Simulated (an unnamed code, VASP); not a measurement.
**Ge8N in VASP and in the unnamed code**

INCAR

```
  PREC = Accurate
  ENCUT = 520
  EDIFF = 1E-6
  ISMEAR = 0
  SIGMA = 0.15
  LREAL = False
  LASPH = True
  NELM = 80
  ALGO = Fast
  ISIF = 2
  LWAVE = False
  LCHARG = False
  GGA = PE
  NBANDS = 68
```

File KPOINTS:

```
Automatic mesh
0
Gamma
  6 6 6
```

Contents of POSCAR:

```
Ge8N
1.0
    5.7615827908      0.0000000000      0.0000000000
    0.0000000000     -5.7615827908      0.0000000000
    0.0000000000      0.0000000000     -5.7615827908
Ge N
8 1
Direct
    0.5000000000      0.0000000000      0.0000000000
    0.0000000000      0.5000000000      0.0000000000
    0.0000000000      0.0000000000      0.5000000000
    0.5000000000      0.5000000000      0.5000000000
    0.7500000000      0.7500000000      0.7500000000
    0.2500000000      0.2500000000      0.7500000000
    0.2500000000      0.7500000000      0.2500000000
    0.7500000000      0.2500000000      0.2500000000
    0.8333333333      0.5000000000      0.7500000000
```

Input for the unnamed code:

```yaml
crystal:
  lattice:
    - [5.7615827908, 0.0, 0.0]
    - [0.0, -5.7615827908, 0.0]
    - [0.0, 0.0, -5.7615827908]
  atoms:
    - { symbol: Ge, position: [0.5, 0.0, 0.0] }
    - { symbol: Ge, position: [0.0, 0.5, 0.0] }
    - { symbol: Ge, position: [0.0, 0.0, 0.5] }
    - { symbol: Ge, position: [0.5, 0.5, 0.5] }
    - { symbol: Ge, position: [0.75, 0.75, 0.75] }
    - { symbol: Ge, position: [0.25, 0.25, 0.75] }
    - { symbol: Ge, position: [0.25, 0.75, 0.25] }
    - { symbol: Ge, position: [0.75, 0.25, 0.25] }
    - { symbol: "N", position: [0.8333333333, 0.5, 0.75] }
basis:
  ecutwfc: 420
kpoints:
  mp_grid: { grid: [6, 6, 6] }
hamiltonian:
  xc: pbe
  pseudopotentials: { kind: paw, paw: { folder: soft_1 } }
scf:
  occupations: { method: gaussian, width: 0.15 }
output:
  forces: true
  stress: true
  eigenvalues: true
```

Alike in both runs: task single point; functional PBE; k mesh 6 × 6 × 6; occupations gaussian, width 0.15 eV; no spin polarisation.

|  | VASP | unnamed code |
| --- | --- | --- |
| version | VASP 6.6.1 | unnamed code |
| potentials or method | VASP PAW PBE potentials, release 64 (Ge_d, N) | scalar-relativistic, plane waves, PAW |
| plane-wave cutoff (eV) | 520 | 420 |
| valence electrons in the cell | 117 | 117 |

The unnamed code gave:

* gap on the k mesh at the Fermi level (eV): none
* pressure (GPa): 12.0
* traceless stress, the component that is largest in VASP (GPa): 8.35
* rms of the force components (eV/Å): 4.078

Task: What did VASP give for the same quantities?

Result: gap on the k mesh at the Fermi level (eV): none; pressure (GPa): 11.7; traceless stress, the component that is largest in VASP (GPa): 7.94; rms of the force components (eV/Å): 3.914.

Atom by atom the forces differ by 0.169 eV/Å (rms over components). A gap of «none» marks a metal or a gap that the smearing closes.

How long it took:

- unnamed code: 62 s of wall time on 4 threads of an Arm Neoverse V1, started by `dft run input.yaml --threads 4 --pin off --max-ram 8192MiB --backend cpu --events-out ev --progress --plain --runs-dir out`.

Each time is that of a single run on a host shared with other jobs, which can slow it. A time includes anything else that the run computed. The unnamed code was a development build.
